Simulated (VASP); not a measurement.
**Ga2O3: relaxation of cell and atoms with r2SCAN+rVV10**

Crystal: Ga2O3.

```
CELL_PARAMETERS angstrom
2.50008 1.44342 4.48249
-2.50008 1.44342 4.48249
0.00000 -2.88684 4.48249
ATOMIC_POSITIONS crystal
Ga 0.85569 0.85569 0.85569
Ga 0.35569 0.35569 0.35569
Ga 0.14431 0.14431 0.14431
Ga 0.64431 0.64431 0.64431
O 0.44720 0.05280 0.75000
O 0.05280 0.75000 0.44720
O 0.55280 0.94720 0.25000
O 0.25000 0.55280 0.94720
O 0.94720 0.25000 0.55280
O 0.75000 0.44720 0.05280
```

```json
{"Program": "VASP 6.6.1", "Task": "relaxation of cell and atoms", "Functional": "r2SCAN", "Dispersion": "rVV10", "Potentials or basis": "VASP PAW PBE potentials, release 64 (Ga_d, O)", "Cutoff": "600 eV", "k mesh": "6 × 6 × 6", "Occupations": "fermi-dirac, width 0.03 eV", "Spin": "no spin polarisation", "Dipole correction": "no", "Further INCAR settings": "ALGO = Normal; EDIFF = 1e-07; IBRION = 2; EDIFFG = -0.01; NSW = 100; ISIF = 3"}
```

The relaxed volume is 9.63 Å³/atom. The relaxed cell is a = 5.318 Å, b = 5.318 Å, c = 5.318 Å, α = 55.94°, β = 55.94°, γ = 55.94° and the space group after relaxing (to 0.1 Å) is R-3c (No. 167). The energy gained by relaxing is 0.5 meV/atom. The ionic steps are 6, the pressure after relaxing is 0.0 GPa and the largest force after relaxing is 0.009 eV/Å. The band gap on the k mesh is 3.52 eV (least direct gap 3.78 eV).

Forces in eV/Å, atoms in the order of the input:
```
Ga   0.000  0.000 -0.009
Ga   0.000  0.000 -0.009
Ga   0.000  0.000  0.009
Ga   0.000  0.000  0.009
O   -0.003  0.000  0.000
O    0.002  0.003  0.000
O    0.003  0.000  0.000
O   -0.002  0.003  0.000
O   -0.002 -0.003  0.000
O    0.002 -0.003  0.000
```

Stress tensor (GPa, compression positive):
```
-0.03  0.00  0.00
 0.00 -0.03  0.00
 0.00  0.00  0.08
```

Step by step:
| step | energy change (eV) | largest force (eV/Å) | pressure (GPa) | volume (Å³) |
| --- | --- | --- | --- | --- |
| 1 | 0.0000 | 0.0339 | -1.72 | 97.05 |
| 2 | -0.0003 | 0.0218 | 1.92 | 95.60 |
| 3 | -0.0043 | 0.0275 | 0.15 | 96.29 |
| 4 | -0.0043 | 0.0279 | 0.03 | 96.34 |
| 5 | -0.0045 | 0.0139 | 0.01 | 96.34 |
| 6 | -0.0045 | 0.0093 | 0.01 | 96.35 |

Final structure:
```cif
data_structure
_symmetry_space_group_name_H-M 'P 1'
_symmetry_Int_Tables_number 1
_cell_length_a 5.3182
_cell_length_b 5.3182
_cell_length_c 5.3182
_cell_angle_alpha 55.937
_cell_angle_beta 55.937
_cell_angle_gamma 55.937
_cell_volume 96.35
loop_
_atom_site_label
_atom_site_type_symbol
_atom_site_fract_x
_atom_site_fract_y
_atom_site_fract_z
_atom_site_occupancy
Ga1 Ga 0.85551 0.85551 0.85551 1
Ga2 Ga 0.35551 0.35551 0.35551 1
Ga3 Ga 0.14449 0.14449 0.14449 1
Ga4 Ga 0.64449 0.64449 0.64449 1
O1 O 0.44686 0.05314 0.75000 1
O2 O 0.05314 0.75000 0.44686 1
O3 O 0.55314 0.94686 0.25000 1
O4 O 0.25000 0.55314 0.94686 1
O5 O 0.94686 0.25000 0.55314 1
O6 O 0.75000 0.44686 0.05314 1
```

Levels at points of the mesh, in eV from the valence-band top:
```csv
k point,band 42,band 43,band 44,band 45,band 46,band 47
"(0.00, 0.00, 0.00)",-0.32,-0.27,-0.27,3.52,7.51,7.59
"(0.50, 0.00, 0.00)",-1.01,-0.16,-0.16,7.22,7.22,7.51
"(0.50, 0.50, 0.00)",-0.69,-0.25,-0.14,7.36,7.56,8.39
"(0.50, 0.50, 0.50)",-0.31,-0.31,-0.31,6.62,6.62,8.73
```

Wall time 73 min on 4 MPI ranks on Oxide Virtual Turin-like Processor (shared host), peak memory 0.83 GiB a rank.

Caveat: the PAW data sets were made with another functional, which shifts forces and pressure a little. A k mesh can miss the band edges.
